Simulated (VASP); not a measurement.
# TbSiPOs2 (a cell with a defect) in VASP: single point with PBE

Aim: the single point of TbSiPOs2 (a cell with a defect) with PBE.

Program: VASP 6.6.1. These are calculated values, not measurements. Logs are shortened: lines on timing, memory, paths and dates and some standing lists are left out, and cuts for length are marked.

### Step 1. The cell of the first run

The cell holds a defect, 5 atoms: a = 4.362 Å, b = 4.303 Å, c = 5.849 Å, α = 68.35°, β = 66.68°, γ = 87.66°.

### Step 2. Single point, PBE, collinear spin, ferromagnetic start

File INCAR:

```
  ALGO = Normal
  EDIFF = 1E-6
  ENCUT = 520
  GGA = PE
  ISIF = 2
  ISMEAR = -1
  ISPIN = 2
  LASPH = True
  LCHARG = False
  LMAXMIX = 6
  LORBIT = 11
  LREAL = False
  LWAVE = False
  MAGMOM = 5.8 0 0 0 0
  NBANDS = 34
  NELM = 150
  PREC = Accurate
  SIGMA = 0.1
```

File KPOINTS:

```
Automatic mesh
0
Gamma
  5 5 4
  0 0.5 0
```

File POSCAR:

```
TbSiPOs2
1.0
    0.0885600000      4.3609620000     -0.0206890000
    4.3019700000      0.0885600000      0.0359230000
    2.1540440000      2.2485010000     -4.9518520000
Tb Os P Si
1 2 1 1
Direct
    0.9938040000      0.9869830000      0.0825230000
    0.7520750000      0.2494220000      0.4681230000
    0.2756160000      0.8002890000      0.4967720000
    0.3496070000      0.3500570000      0.2837130000
    0.6662160000      0.6536960000      0.7924820000
```

Potentials or basis: VASP PAW PBE potentials, release 64 (Tb, Os, P, Si).

Command:

```sh
> cat potpaw_PBE.64/Tb/POTCAR potpaw_PBE.64/Os/POTCAR potpaw_PBE.64/P/POTCAR potpaw_PBE.64/Si/POTCAR > POTCAR
> mpirun -np 1 vasp_std > vasp.out
```

OUTCAR:

```text
EDIFF = 1E-6
   ENCUT = 520
   GGA = PE
   ISIF = 2
   ISMEAR = -1
   ISPIN = 2
   LASPH = True
   LORBIT = 11
   LREAL = False
   NELM = 150
   PREC = Accurate

 ion  position               nearest neighbor table
   1  0.994  0.987  0.083-   2 2.72   3 2.98   3 3.02   4 3.04   2 3.06   4 3.17   4 3.18   5 3.30
                             5 3.32   5 3.34
   2  0.752  0.249  0.468-   4 2.35   4 2.38   5 2.50   1 2.72   3 2.81   5 2.93   3 2.95   1 3.06
                             3 3.10
   3  0.276  0.800  0.497-   4 2.20   5 2.48   4 2.61   5 2.78   2 2.81   2 2.95   1 2.98   1 3.02
                             2 3.10
   4  0.350  0.350  0.284-   3 2.20   2 2.35   2 2.38   5 2.47   3 2.61   1 3.04   1 3.17   1 3.18

   5  0.666  0.654  0.792-   4 2.47   3 2.48   2 2.50   3 2.78   2 2.93   1 3.30   1 3.32   1 3.34

  LATTYP: Found a triclinic cell.
 ALAT       =     4.3030313985
 B/A-ratio  =     1.3945487942
 C/A-ratio  =     1.3653695862
 COS(alpha) =     0.0085313897
 COS(beta)  =     0.3953378236
 COS(gamma) =     0.6873954250

  Lattice vectors:

 A1 = (  -4.3019700000,  -0.0885600000,  -0.0359230000)
 A2 = (  -4.2134100000,   4.2724020000,  -0.0566120000)
 A3 = (  -2.2364860000,  -2.2010210000,  -4.9670860000)

Analysis of symmetry for initial positions (statically):
=====================================================================
 Subroutine PRICEL returns:
 Original cell was already a primitive cell.

 Routine SETGRP: Setting up the symmetry group for a
 triclinic supercell.

 Subroutine GETGRP returns: Found  1 space group operations
 (whereof  1 operations were pure point group operations)
 out of a pool of  2 trial point group operations.

The static configuration has the point symmetry C_1 .

Analysis of symmetry for dynamics (positions and initial velocities):
=====================================================================
 Subroutine PRICEL returns:
 Original cell was already a primitive cell.

 Routine SETGRP: Setting up the symmetry group for a
 triclinic supercell.

 Subroutine GETGRP returns: Found  1 space group operations
 (whereof  1 operations were pure point group operations)
 out of a pool of  2 trial point group operations.

The dynamic configuration has the point symmetry C_1 .

Analysis of structural, dynamic, and magnetic symmetry:
=====================================================================
 Subroutine PRICEL returns:
 Original cell was already a primitive cell.

 Routine SETGRP: Setting up the symmetry group for a
 triclinic supercell.

 Subroutine GETGRP returns: Found  1 space group operations
 (whereof  1 operations were pure point group operations)
 out of a pool of  2 trial point group operations.

The overall configuration has the point symmetry C_1 .

 Subroutine INISYM returns: Found  1 space group operations
 (whereof  1 operations are pure point group operations),
 and found     1 'primitive' translations

----------------------------------------------------------------------------------------

                                     Primitive cell

  volume of cell :      92.9956

  direct lattice vectors                    reciprocal lattice vectors
     0.088560000  4.360962000 -0.020689000    -0.005584229  0.229904337  0.101964165
     4.301970000  0.088560000  0.035923000     0.231713246 -0.004236446  0.098871064
     2.154044000  2.248501000 -4.951852000     0.001704285 -0.000991281 -0.201653400

  length of vectors
     4.361910186  4.303031398  5.849487202     0.251562872  0.251961234  0.201663038

  position of ions in fractional coordinates (direct lattice)
     0.993804000  0.986983000  0.082523000
     0.752075000  0.249422000  0.468123000
     0.275616000  0.800289000  0.496772000
     0.349607000  0.350057000  0.283713000
     0.666216000  0.653696000  0.792482000

  ion indices of the primitive-cell ions
   primitive index   ion index
[... 29 lines left out ...]

 Found     51 irreducible k-points:

 Following reciprocal coordinates:
            Coordinates               Weight
 -0.000000  0.100000  0.000000      2.000000
  0.200000  0.100000 -0.000000      2.000000
  0.400000  0.100000  0.000000      2.000000
 -0.400000  0.100000  0.000000      2.000000
 -0.200000  0.100000 -0.000000      2.000000
  0.000000  0.300000 -0.000000      2.000000
[... 16 lines left out ...]
 -0.200000  0.300000  0.250000      2.000000
  0.000000  0.500000  0.250000      2.000000
 [... further k-points ...]
   k-points           NKPTS =     51   k-points in BZ     NKDIM =     51   number of bands    NBANDS=     34
   number of dos      NEDOS =    301   number of ions     NIONS =      5
   total plane-waves  NPLWV =  49152
   dimension x,y,z NGX =    32 NGY =   32 NGZ =   48
   dimension x,y,z NGXF=    64 NGYF=   64 NGZF=   96
   ions per type =               1   2   1   1
   NGX,Y,Z   is equivalent  to a cutoff of  12.20, 12.36, 13.64 a.u.
   NGXF,Y,Z  is equivalent  to a cutoff of  24.39, 24.73, 27.28 a.u.
 SYSTEM =  unknown system
   PREC   = accura    normal or accurate (medium, high low for compatibility)
   ISTART =      0    job   : 0-new  1-cont  2-samecut
   ICHARG =      2    charge: 1-file 2-atom 10-const
   ISPIN  =      2    spin polarized calculation?
   LNONCOLLINEAR =      F non collinear calculations
   LSORBIT =      F    spin-orbit coupling
   LASPH  =      T    aspherical Exc in radial PAW
   ENCUT  =  520.0 eV  38.22 Ry    6.18 a.u.   8.11  8.00 10.88*2*pi/ulx,y,z
   NELM   =    150;   NELMIN=  2; NELMDL= -5     # of ELM steps
   EDIFF  = 0.1E-05   stopping-criterion for ELM
   LREAL  =      F    real-space projection
   EDIFFG = 0.1E-04   stopping-criterion for IOM
   NSW    =      0    number of steps for IOM
   IBRION =     -1    ionic relax: 0-MD 1-quasi-New 2-CG
   NFREE  =      0    steps in history (QN), initial steepest desc. (CG)
   ISIF   =      2    stress and relaxation
   ISYM   =      2    0-nonsym 1-usesym 2-fastsym
   POTIM  = 0.5000    time-step for ionic-motion
   TEBEG  =    0.0;   TEEND  =   0.0 temperature during run
   PSTRESS=    0.0 pullay stress
   NELECT =      44.0000    total number of electrons
   NUPDOWN=      -1.0000    fix difference up-down
   EMIN   =  10.00;   EMAX   =-10.00  energy-range for DOS
   EFERMI =   0.00;   METHOD = LEGACY
   ISMEAR =    -1;   SIGMA  =   0.10  broadening in eV -4-tet -1-fermi 0-gaus
   EFERMI_NEDOS =   21; number of points for ismear=-14 and -15
   IALGO  =     38    algorithm
   IMIX   =      4    mixing-type and parameters
     AMIX     =   0.40;   BMIX     =  1.00
     AMIX_MAG =   1.60;   BMIX_MAG =  1.00
  volume/ion in A,a.u.               =      18.60       125.51
  Fermi-wavevector in a.u.,A,eV,Ry     =   1.275670  2.410666 22.141209  1.627333
  Thomas-Fermi vector in A             =   2.408369
   LORBIT       =     11    0 simple, 1 ext, 2 COOP (PROOUT), +10 PAW based schemes
   GGA     = PE    functional components
   LHFCALC =     F    Hartree Fock is set to
   AEXX    =    0.0000 exact exchange contribution
   IVDW    =     0    specifies the selected vdW correction
   LEPSILON=     F    determine dielectric tensor
   LRPA    =     F    only Hartree local field effects (RPA)
 spin polarized calculation
  energy-cutoff  :      520.00
  volume of cell :       93.00
 maximum number of plane-waves:      2521
   NGX = 17   NGY = 15   NGZ = 21

 number of electron      43.9999998 magnetization       5.9419640

 Free energy of the ion-electron system (eV)
  ---------------------------------------------------
  ext. energy  EPLUGINS =         0.00000000
  ---------------------------------------------------
  free energy    TOTEN  =       -44.72562056 eV

  energy without entropy =      -44.51605927  energy(sigma->0) =      -44.62083991

 E-fermi :   6.3843     XC(G=0): -11.4658

 val. band max:        6.3778744490   @ k =   0.0000   0.5000   0.0000
 cond. band min:       6.3932331446   @ k =  -0.2000   0.1000  -0.0000
 fundamental gap:      0.0153586955
 Fermi energy:         6.3842538628

 spin component 1

 k-point     1 :      -0.0000    0.1000    0.0000
  band No.  band energies     occupation
      1     -39.6125      1.00000
      2     -16.2711      1.00000
      3     -16.2132      1.00000
      4     -16.1784      1.00000
      5      -6.3201      1.00000
      6      -2.0595      1.00000
[... 877 lines left out ...]
     33      11.0194      0.00000
     34      11.6361      0.00000

 [... further k-points ...]

 spin component 2

 k-point     1 :      -0.0000    0.1000    0.0000
  band No.  band energies     occupation
      1     -37.0314      1.00000
      2     -14.4408      1.00000
      3     -14.4083      1.00000
      4     -14.3682      1.00000
      5      -6.3007      1.00000
      6      -2.0432      1.00000
[... 877 lines left out ...]
     33      11.3397      0.00000
     34      11.8256      0.00000

 [... further k-points ...]

------------------------ aborting loop because EDIFF is reached ----------------------------------------

  FORCE on cell =-STRESS in cart. coord.  units (eV):
  Direction    XX          YY          ZZ          XY          YZ          ZX
  --------------------------------------------------------------------------------------
  -------------------------------------------------------------------------------------
  Total       -4.4555571     -7.3412559     -2.7979986     -0.6325228      0.4994203      0.8534569
  in kB      -76.7626672   -126.4789951    -48.2053822    -10.8974338      8.6042736     14.7038013
  external PRESSURE =     -83.8156815 kB  Pullay stress =       0.0000000 kB

 VOLUME and BASIS-vectors are now :
 -----------------------------------------------------------------------------
  energy-cutoff  :      520.00
  volume of cell :       93.00
      direct lattice vectors                 reciprocal lattice vectors
     0.088560000  4.360962000 -0.020689000    -0.005584229  0.229904337  0.101964165
     4.301970000  0.088560000  0.035923000     0.231713246 -0.004236446  0.098871064
     2.154044000  2.248501000 -4.951852000     0.001704285 -0.000991281 -0.201653400

 POSITION                                       TOTAL-FORCE (eV/Angst)
 -----------------------------------------------------------------------------------
      4.51174      4.60690     -0.39375        -0.740402      0.057602      2.150546
      2.14797      4.35443     -2.32468         2.055190      0.695261     -2.668034
      4.53730      2.38982     -2.43689        -3.092593     -0.055455     -2.118158
      2.14803      2.19355     -1.39956         2.340120      0.231250      1.046130
      4.57822      4.74513     -3.91455        -0.562314     -0.928658      1.589516
 -----------------------------------------------------------------------------------
    total drift:                               -0.000001     -0.000388      0.000297

  FREE ENERGIE OF THE ION-ELECTRON SYSTEM (eV)
  ---------------------------------------------------
  free  energy   TOTEN  =       -44.7256205592 eV

  energy  without entropy=      -44.5160592665  energy(sigma->0) =      -44.62083991

 total charge

# of ion       s       p       d       f       tot
--------------------------------------------------
    1        2.046   5.642   0.516   8.099  16.303
    2        0.586   0.550   6.186   0.000   7.322
    3        0.580   0.561   6.177   0.000   7.318
    4        0.994   1.439   0.000   0.000   2.434
    5        0.759   0.792   0.000   0.000   1.551
--------------------------------------------------
tot          4.966   8.984  12.879   8.099  34.928

 magnetization (x)

# of ion       s       p       d       f       tot
--------------------------------------------------
    1       -0.002  -0.056   0.054   5.730   5.726
    2       -0.002  -0.002   0.043   0.000   0.040
    3       -0.001  -0.003   0.038   0.000   0.034
    4       -0.001  -0.002   0.000   0.000  -0.003
    5       -0.001  -0.006   0.000   0.000  -0.007
--------------------------------------------------
tot         -0.006  -0.068   0.135   5.730   5.790
```

Wall time 18 min (1 thread of AMD EPYC 9R45 (Zen 5), shared host); peak memory 0.43 GiB.

What came out:

```yaml
Free_energy: -44.7256 eV
Pressure: -8.4 GPa
Largest_force: 3.749 eV/Å
Net_moment: 5.94 μB per cell
Site_moments: Tb +5.73; Os +0.04, +0.03; P -0.00; Si -0.01 μB
Valence_electrons_inside_the_program's_atomic_spheres: Tb 16.30; Os 7.32; P 2.43; Si 1.55
```

Forces in eV/Å, atoms in the order of the input:
```
Tb  -0.740  0.058  2.151
Os   2.055  0.695 -2.668
Os  -3.093 -0.055 -2.118
P    2.340  0.231  1.046
Si  -0.562 -0.929  1.590
```

Levels at points of the mesh, in eV from the Fermi level:
Spin up:
```
           k point  band 22  band 23  band 24  band 25  band 26  band 27  band 28  band 29
(0.00, 0.50, 0.00)    -1.93    -1.74    -1.18    -0.33     0.64     1.76     2.09     2.89
(0.00, 0.50, 0.50)    -1.96    -1.68    -0.98    -0.60     0.84     1.84     1.93     2.50
```
Spin down:
```csv
k point,band 15,band 16,band 17,band 18,band 19,band 20,band 21,band 22,band 23,band 24
"(0.00, 0.50, 0.00)",-1.95,-1.80,-1.29,-0.28,-0.01,0.10,0.20,0.45,0.52,0.61
"(0.00, 0.50, 0.50)",-1.96,-1.67,-1.05,-0.64,-0.05,0.07,0.14,0.46,0.59,0.62
```

Caveat: the magnetic or orbital state may not be the lowest; spin-orbit coupling is left out, which moves the levels of the heavy elements; semilocal functionals describe open f shells poorly, which spoils levels, moments and volumes.
